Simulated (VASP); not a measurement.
Write the native input for VASP 6.6.1 that does the following.

* Task: single point
* Functional: PBE
* Potentials or basis: VASP PAW PBE potentials, release 64 (Li_sv, O)
* Cutoff: 520 eV
* k mesh: 8 × 8 × 8
* Occupations: gaussian, width 0.02 eV
* Spin: no spin polarisation
* Dipole correction: no
* Further INCAR settings: ALGO = Normal; EDIFF = 1e-06; NBANDS = 13

The structure of Li2O lies in POSCAR:

```
Li2O
1.0
    0.0000000000      2.4011178650      2.4357603650
    2.4357603650      0.0000000000      2.4357603650
    2.4357603650      2.4011178650      0.0000000000
Li O
2 1
Direct
    0.2653086551      0.2346913449      0.2653086551
    0.7653086551      0.7346913449      0.7653086551
   -0.0306173103      0.0306173103     -0.0306173103
```

This cell differs from its parent crystal: strained and its atoms moved.

These files were run (other wordings do the same):

INCAR

```
SYSTEM = Li2O
PREC = Accurate
ENCUT = 520
EDIFF = 1E-6
ISMEAR = 0
SIGMA = 0.02
LREAL = .False.
LASPH = .True.
NELM = 80
ALGO = Normal
ISIF = 2
LWAVE = .False.
LCHARG = .False.
GGA = PE
NBANDS = 13
```

KPOINTS

```
Automatic mesh
0
Gamma
  8 8 8
  0 0 0
```

Potentials or basis: VASP PAW PBE potentials, release 64 (Li_sv, O).

The run is started by

```bash
$ cat potpaw_PBE.64/Li_sv/POTCAR potpaw_PBE.64/O/POTCAR > POTCAR
$ mpirun -np 1 vasp_std > vasp.out
```

Results of the run:

```yaml
Largest_force: 0.601 eV/Å
Band_gap_on_the_k_mesh: 4.18 eV, direct
```

Caveat: the cell differs from its parent crystal (strained and its atoms moved).

It took 20 s on 1 thread of Intel(R) Xeon(R) Platinum 8559C (Emerald Rapids), with other jobs on the host, peak memory 0.16 GiB.
